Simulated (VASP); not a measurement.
# HF in VASP: further runs

HF is run at these levels: PBE; tasks: single point.

Program: VASP 6.6.1. These are calculated values, not measurements. Logs are shortened: lines on timing, memory, paths and dates and some standing lists are left out, and cuts for length are marked.

## (1) The cell of the first run

The cell holds a disordered packing, 16 atoms: a = 6.479 Å, b = 6.479 Å, c = 6.479 Å, α = 90.00°, β = 90.00°, γ = 90.00°.

## (2) Single point, PBE

INCAR

```
PREC = Accurate
ENCUT = 520
EDIFF = 1E-7
ISMEAR = -1
SIGMA = 0.02
LREAL = Auto
LASPH = True
NELM = 80
ALGO = Normal
ISIF = 2
LWAVE = False
LCHARG = False
GGA = PE
NBANDS = 46
```

KPOINTS

```
Automatic mesh
0
Gamma
  1 1 1
```

POSCAR

```
HF
1.0
    6.4792240000      0.0000000000      0.0000000000
    0.0000000000      6.4792240000      0.0000000000
    0.0000000000      0.0000000000      6.4792240000
F H
8 8
Direct
    0.0445475566      0.4075898107      0.3114015212
    0.7330287598      0.6034666846      0.3934111507
    0.7282885275      1.0132620857      1.0023609132
    0.3578888074      0.7252214488      0.9886394982
    0.2268327281      0.8461648417      0.3255476308
    0.8672909293      0.8115142686      0.6833122796
    1.0770141473      0.2872408734      0.6776949594
    0.3164773107      0.9673007686      0.6683684432
    0.0718143962      0.3528283187      0.4485389571
    0.8523931476      0.5236795975      0.3439495781
    0.7637095622      0.9354676796      0.8824571946
    0.3441718213      0.8167157817      0.8724244898
    0.2957964369      0.8104582966      0.1944019642
    0.8059984019      0.7306051180      0.5719372504
    1.1541371925      0.1621345885      0.6937343084
    0.2942865747      0.9090443375      0.5284946611
```

Potentials or basis: VASP PAW PBE potentials, release 64 (F, H).

Command:

```console
> cat potpaw_PBE.64/F/POTCAR potpaw_PBE.64/H/POTCAR > POTCAR
> mpirun -np 1 vasp_gam > vasp.out
```

OUTCAR:

```text
PREC = Accurate
   ENCUT = 520
   EDIFF = 1E-7
   ISMEAR = -1
   LREAL = Auto
   LASPH = True
   NELM = 80
   ISIF = 2
   GGA = PE

 ion  position               nearest neighbor table
   1  0.045  0.408  0.311-   9 0.97
   2  0.733  0.603  0.393-  10 0.98
   3  0.728  0.013  0.002-  11 0.95
   4  0.358  0.725  0.989-  12 0.96
   5  0.227  0.846  0.326-  13 0.99
   6  0.867  0.812  0.683-  14 0.98
[... 8 lines left out ...]
  15  0.154  0.162  0.694-   7 0.96
  16  0.294  0.909  0.528-   8 0.99

  LATTYP: Found a simple cubic cell.
 ALAT       =     6.4792240000

  Lattice vectors:

 A1 = (   6.4792240000,   0.0000000000,   0.0000000000)
 A2 = (   0.0000000000,   6.4792240000,   0.0000000000)
 A3 = (   0.0000000000,   0.0000000000,   6.4792240000)

Analysis of symmetry for initial positions (statically):
=====================================================================
 Subroutine PRICEL returns:
 Original cell was already a primitive cell.

 Routine SETGRP: Setting up the symmetry group for a
 simple cubic supercell.

 Subroutine GETGRP returns: Found  1 space group operations
 (whereof  1 operations were pure point group operations)
 out of a pool of 48 trial point group operations.

The static configuration has the point symmetry C_1 .

Analysis of symmetry for dynamics (positions and initial velocities):
=====================================================================
 Subroutine PRICEL returns:
 Original cell was already a primitive cell.

 Routine SETGRP: Setting up the symmetry group for a
 simple cubic supercell.

 Subroutine GETGRP returns: Found  1 space group operations
 (whereof  1 operations were pure point group operations)
 out of a pool of 48 trial point group operations.

The dynamic configuration has the point symmetry C_1 .

 Subroutine INISYM returns: Found  1 space group operations
 (whereof  1 operations are pure point group operations),
 and found     1 'primitive' translations

----------------------------------------------------------------------------------------

                                     Primitive cell

  volume of cell :     272.0001

  direct lattice vectors                    reciprocal lattice vectors
     6.479224000  0.000000000  0.000000000     0.154339470  0.000000000  0.000000000
     0.000000000  6.479224000  0.000000000     0.000000000  0.154339470  0.000000000
     0.000000000  0.000000000  6.479224000     0.000000000  0.000000000  0.154339470

  length of vectors
     6.479224000  6.479224000  6.479224000     0.154339470  0.154339470  0.154339470

  position of ions in fractional coordinates (direct lattice)
     0.044547557  0.407589811  0.311401521
     0.733028760  0.603466685  0.393411151
     0.728288527  0.013262086  0.002360913
     0.357888807  0.725221449  0.988639498
     0.226832728  0.846164842  0.325547631
     0.867290929  0.811514269  0.683312280
[... 8 lines left out ...]
     0.154137193  0.162134589  0.693734308
     0.294286575  0.909044337  0.528494661

  ion indices of the primitive-cell ions
   primitive index   ion index
                 1           1
                 2           2
                 3           3
                 4           4
                 5           5
                 6           6
[... 8 lines left out ...]
                15          15
                16          16

----------------------------------------------------------------------------------------

 KPOINTS: Automatic mesh

Automatic generation of k-mesh.
 Grid dimensions read from file:
 generate k-points for:    1    1    1

 Generating k-lattice:

  Cartesian coordinates                     Fractional coordinates (reciprocal lattice)
     0.154339470  0.000000000  0.000000000     1.000000000  0.000000000  0.000000000
     0.000000000  0.154339470  0.000000000     0.000000000  1.000000000  0.000000000
     0.000000000  0.000000000  0.154339470     0.000000000  0.000000000  1.000000000

  Length of vectors
     0.154339470  0.154339470  0.154339470

  Shift w.r.t. Gamma in fractional coordinates (k-lattice)
     0.000000000  0.000000000  0.000000000

 Subroutine IBZKPT returns following result:
 ===========================================

 Found      1 irreducible k-points:

 Following reciprocal coordinates:
            Coordinates               Weight
  0.000000  0.000000  0.000000      1.000000
   k-points           NKPTS =      1   k-points in BZ     NKDIM =      1   number of bands    NBANDS=     46
   number of dos      NEDOS =    301   number of ions     NIONS =     16
   total plane-waves  NPLWV = 110592
   dimension x,y,z NGX =    48 NGY =   48 NGZ =   48
   dimension x,y,z NGXF=    96 NGYF=   96 NGZF=   96
   ions per type =               8   8
   NGX,Y,Z   is equivalent  to a cutoff of  12.32, 12.32, 12.32 a.u.
   NGXF,Y,Z  is equivalent  to a cutoff of  24.63, 24.63, 24.63 a.u.
 SYSTEM =  unknown system
   PREC   = accura    normal or accurate (medium, high low for compatibility)
   ISTART =      0    job   : 0-new  1-cont  2-samecut
   ICHARG =      2    charge: 1-file 2-atom 10-const
   ISPIN  =      1    spin polarized calculation?
   LNONCOLLINEAR =      F non collinear calculations
   LSORBIT =      F    spin-orbit coupling
   LASPH  =      T    aspherical Exc in radial PAW
   ENCUT  =  520.0 eV  38.22 Ry    6.18 a.u.  12.05 12.05 12.05*2*pi/ulx,y,z
   NELM   =     80;   NELMIN=  2; NELMDL= -5     # of ELM steps
   EDIFF  = 0.1E-06   stopping-criterion for ELM
   LREAL  =      T    real-space projection
   EDIFFG = 0.1E-05   stopping-criterion for IOM
   NSW    =      0    number of steps for IOM
   IBRION =     -1    ionic relax: 0-MD 1-quasi-New 2-CG
   NFREE  =      0    steps in history (QN), initial steepest desc. (CG)
   ISIF   =      2    stress and relaxation
   ISYM   =      2    0-nonsym 1-usesym 2-fastsym
   POTIM  = 0.5000    time-step for ionic-motion
   TEBEG  =    0.0;   TEEND  =   0.0 temperature during run
   PSTRESS=    0.0 pullay stress
   NELECT =      64.0000    total number of electrons
   NUPDOWN=      -1.0000    fix difference up-down
   EMIN   =  10.00;   EMAX   =-10.00  energy-range for DOS
   EFERMI =   0.00;   METHOD = LEGACY
   ISMEAR =    -1;   SIGMA  =   0.02  broadening in eV -4-tet -1-fermi 0-gaus
   EFERMI_NEDOS =   21; number of points for ismear=-14 and -15
   IALGO  =     38    algorithm
   IMIX   =      4    mixing-type and parameters
     AMIX     =   0.40;   BMIX     =  1.00
     AMIX_MAG =   1.60;   BMIX_MAG =  1.00
  volume/ion in A,a.u.               =      17.00       114.72
  Fermi-wavevector in a.u.,A,eV,Ry     =   1.010676  1.909900 13.897880  1.021465
  Thomas-Fermi vector in A             =   2.143679
   LORBIT       =      0    0 simple, 1 ext, 2 COOP (PROOUT), +10 PAW based schemes
   GGA     = PE    functional components
   LHFCALC =     F    Hartree Fock is set to
   AEXX    =    0.0000 exact exchange contribution
   IVDW    =     0    specifies the selected vdW correction
   LEPSILON=     F    determine dielectric tensor
   LRPA    =     F    only Hartree local field effects (RPA)
 non-spin polarized calculation
  energy-cutoff  :      520.00
  volume of cell :      272.00
 maximum number of plane-waves:      3625
   NGX = 25   NGY = 25   NGZ = 25

 number of electron      63.9999990 magnetization

 Free energy of the ion-electron system (eV)
  ---------------------------------------------------
  ext. energy  EPLUGINS =         0.00000000
  ---------------------------------------------------
  free energy    TOTEN  =       -66.01732699 eV

  energy without entropy =      -66.01732699  energy(sigma->0) =      -66.01732699

 E-fermi :  -5.8152     XC(G=0):  -5.5306

 val. band max:       -6.4154335970   @ k =   0.0000   0.0000   0.0000
 cond. band min:       0.0004227447   @ k =   0.0000   0.0000   0.0000
 fundamental gap:      6.4158563417
 Fermi energy:        -5.8152369641

 k-point     1 :       0.0000    0.0000    0.0000
  band No.  band energies     occupation
      1     -29.3038      2.00000
      2     -28.8386      2.00000
      3     -28.6241      2.00000
      4     -28.4039      2.00000
      5     -28.2054      2.00000
      6     -27.9705      2.00000
[... 36 lines left out ...]
     43       6.4103      0.00000
     44       6.6643      0.00000
 [bands above 44 left out]

------------------------ aborting loop because EDIFF is reached ----------------------------------------

  FORCE on cell =-STRESS in cart. coord.  units (eV):
  Direction    XX          YY          ZZ          XY          YZ          ZX
  --------------------------------------------------------------------------------------
  -------------------------------------------------------------------------------------
  Total       -0.0793417      0.2788829     -1.0236945     -0.2225529     -0.1168349      0.2171226
  in kB       -0.4673510      1.6427197     -6.0299257     -1.3109159     -0.6881993      1.2789297
  external PRESSURE =      -1.6181857 kB  Pullay stress =       0.0000000 kB

 VOLUME and BASIS-vectors are now :
 -----------------------------------------------------------------------------
  energy-cutoff  :      520.00
  volume of cell :      272.00
      direct lattice vectors                 reciprocal lattice vectors
     6.479224000  0.000000000  0.000000000     0.154339470  0.000000000  0.000000000
     0.000000000  6.479224000  0.000000000     0.000000000  0.154339470  0.000000000
     0.000000000  0.000000000  6.479224000     0.000000000  0.000000000  0.154339470

 POSITION                                       TOTAL-FORCE (eV/Angst)
 -----------------------------------------------------------------------------------
      0.28863      2.64087      2.01764        -0.024311      0.000046     -0.097783
      4.74946      3.91000      2.54900        -0.168618      0.123763      0.090917
      4.71874      0.08593      0.01530        -0.098744      0.032555      0.013470
      2.31884      4.69887      6.40562        -0.011493      0.023241      0.084797
      1.46970      5.48249      2.10930         0.030578      0.063843      0.026465
      5.61937      5.25798      4.42733         0.073466      0.125939      0.178217
[... 8 lines left out ...]
      0.99869      1.05051      4.49486         0.219115     -0.227464      0.016011
      1.90675      5.88990      3.42424        -0.036505     -0.120774     -0.300528
 -----------------------------------------------------------------------------------
    total drift:                                0.006272     -0.004543     -0.000784

  FREE ENERGIE OF THE ION-ELECTRON SYSTEM (eV)
  ---------------------------------------------------
  free  energy   TOTEN  =       -66.0173269944 eV

  energy  without entropy=      -66.0173269944  energy(sigma->0) =      -66.01732699
```

It took 46 s on 1 thread of Intel Xeon Platinum 8375C at 2.90GHz (Ice Lake), shared host; peak memory 0.29 GiB.

Results:

```yaml
Free_energy: -66.0173 eV
Pressure: -0.2 GPa
Largest_force: 0.326 eV/Å
```

Forces on the atoms (eV/Å):
```
F   -0.024  0.000 -0.098
F   -0.169  0.124  0.091
F   -0.099  0.033  0.013
F   -0.011  0.023  0.085
F    0.031  0.064  0.026
F    0.073  0.126  0.178
F   -0.062  0.172 -0.169
F    0.021  0.101  0.239
H   -0.020 -0.071  0.218
H    0.073 -0.035 -0.067
H    0.105 -0.039 -0.040
H   -0.001  0.033 -0.069
H   -0.024 -0.107  0.057
H   -0.075 -0.075 -0.182
H    0.219 -0.227  0.016
H   -0.037 -0.121 -0.301
```

Stress tensor (GPa, compression positive):
```
-0.05 -0.13  0.13
-0.13  0.16 -0.07
 0.13 -0.07 -0.60
```

Caveat: the k points lie up to 0.97 Å⁻¹ apart, too coarse for converged energies, forces and pressures.

## (3) Single point, PBE

INCAR

```
PREC = Accurate
ENCUT = 520
EDIFF = 1E-6
ISMEAR = -1
SIGMA = 0.02
LREAL = Auto
LASPH = T
NELM = 60
ALGO = Normal
ISIF = 2
LWAVE = F
LCHARG = F
GGA = PE
NBANDS = 46
```

KPOINTS is that of step 2.

POSCAR

```
HF
1.0
    6.4792240000      0.0000000000      0.0000000000
    0.0000000000      6.4792240000      0.0000000000
    0.0000000000      0.0000000000      6.4792240000
F H
8 8
Direct
    0.0538953430      0.3034313986      0.2738908240
    0.7672215068      0.5913671143      0.3610463228
    0.6931385610      1.0679519646      0.9778640158
    0.3500727865      0.7347947841      1.0263729113
    0.2067222865      0.8640540904      0.3565550442
    0.8539911570      0.8341894029      0.6856685307
    1.0780611999      0.3057464906      0.6558655790
    0.2576234438      0.9564879992      0.7018124393
    0.0890075725      0.2953285764      0.4208837355
    0.8958788892      0.5303104199      0.3053452080
    0.6678268879      0.9838060854      0.8648875236
    0.2866855660      0.8108224071      0.9138285696
    0.2476685480      0.8406716607      0.2100560191
    0.8243271108      0.7519264653      0.5588940898
    1.1336234092      0.1821205749      0.7030625890
    0.2642446071      0.8823433177      0.5803472762
```

Potentials or basis: VASP PAW PBE potentials, release 64 (F, H).

Command:

```console
> cat potpaw_PBE.64/F/POTCAR potpaw_PBE.64/H/POTCAR > POTCAR
> mpirun -np 1 vasp_gam > vasp.out
```

It took 26 s on 1 thread of Intel Xeon Platinum 8375C at 2.90GHz (Ice Lake), shared host; peak memory 0.29 GiB.

It converged, with:

| Item | Value |
| --- | --- |
| Free energy | -65.1767 eV |
| Pressure | 0.1 GPa |
| Largest force | 3.254 eV/Å |

Forces on the atoms (eV/Å):
```
F    0.095  0.486  0.371
F    1.292 -0.076 -0.233
F   -0.079  0.676  0.840
F   -0.621  0.521 -0.250
F   -0.148 -0.179 -1.077
F   -0.481 -0.890 -1.360
F   -0.422  1.322 -0.368
F    0.361  1.117  3.034
H   -0.342 -0.014 -0.518
H   -1.177 -0.044  0.389
H    0.236 -0.617 -0.769
H    0.386 -0.244 -0.032
H    0.328 -0.347  0.996
H    0.172  0.572  1.035
H    0.501 -1.302  0.454
H   -0.100 -0.978 -2.513
```

Stress tensor (GPa, compression positive):
```
-0.77  0.17  0.35
 0.17  0.32  0.05
 0.35  0.05  0.81
```

Levels at points of the mesh, in eV from the Fermi level:
| k point | band 30 | band 31 | band 32 | band 33 | band 34 | band 35 |
| --- | --- | --- | --- | --- | --- | --- |
| (0.00, 0.00, 0.00) | -1.03 | -0.54 | -0.52 | 5.94 | 9.02 | 9.33 |

Caveat: the k points lie up to 0.97 Å⁻¹ apart, too coarse for converged energies, forces and pressures.

## (4) Single point, PBE

INCAR

```
SYSTEM = HF
PREC = Accurate
ENCUT = 520
EDIFF = 1E-6
ISMEAR = -1
SIGMA = 0.02
LREAL = Auto
LASPH = .TRUE.
NELM = 100
ALGO = Normal
ISIF = 2
LWAVE = .FALSE.
LCHARG = .FALSE.
GGA = PE
NBANDS = 46
```

KPOINTS

```
regular mesh
0
G
  1 1 1
  0 0 0
```

POSCAR

```
HF
1.0
    6.4792240000      0.0000000000      0.0000000000
    0.0000000000      6.4792240000      0.0000000000
    0.0000000000      0.0000000000      6.4792240000
F H
8 8
Direct
    0.0152641736      0.2616362700      0.2004406701
    0.8192493422      0.5901323986      0.3262427723
    0.7020902503      1.0768264842      0.9590654683
    0.3323083135      0.7399034205      1.0774129741
    0.2142231848      0.8462124477      0.3939360639
    0.8450703356      0.8373224942      0.6550784477
    1.0872907002      0.2959768022      0.6331776768
    0.2928900128      0.9717830407      0.7474969225
    0.1014782017      0.2058888534      0.3147444817
    0.9043058243      0.4672781802      0.2908681657
    0.7382365543      0.9454990289      0.8886558020
    0.2835061730      0.7940148388      0.9420263908
    0.2387785945      0.8058063743      0.2620838545
    0.9026698259      0.7258122269      0.5819832745
    1.1522830512      0.1811945381      0.6991423664
    0.2839537574      0.8815098845      0.6093167947
```

Command:

```console
> cat potpaw_PBE.64/F/POTCAR potpaw_PBE.64/H/POTCAR > POTCAR
> mpirun -np 1 vasp_gam > vasp.out
```

Run time: 32 s. Hardware: 1 thread of Intel Xeon Platinum 8375C at 2.90GHz (Ice Lake), shared host; peak memory 0.29 GiB.

It converged, with:

```yaml
Free_energy: -64.7451 eV
Pressure: -1.1 GPa
Largest_force: 4.940 eV/Å
```

Forces in eV/Å, atoms in the order of the input:
```
F    1.305 -0.600  1.590
F    0.993 -1.002 -0.080
F    0.389 -1.887 -0.838
F   -0.428  0.034 -1.909
F   -1.225  1.467  4.556
F    0.007  0.361  0.476
F    0.090  0.052 -0.249
F   -0.162 -1.995 -1.857
H   -1.291  0.829 -1.270
H   -0.899  0.816  0.091
H   -0.431  1.905  0.800
H    0.669 -0.007  1.172
H    1.163 -1.244 -3.617
H   -0.296 -0.473 -0.591
H    0.014  0.014  0.068
H    0.103  1.732  1.657
```

Stress tensor (GPa, compression positive):
```
-0.73  0.71 -1.18
 0.71 -2.16  0.24
-1.18  0.24 -0.30
```

Levels at points of the mesh, in eV from the Fermi level:
```csv
k point,band 28,band 29,band 30,band 31,band 32,band 33,band 34,band 35,band 36,band 37
"(0.00, 0.00, 0.00)",-1.56,-1.31,-1.21,-0.54,-0.52,5.40,7.99,8.64,9.33,9.58
```

Caveat: the k points lie up to 0.97 Å⁻¹ apart, too coarse for converged energies, forces and pressures.

(Continued in part 2 of 2.)
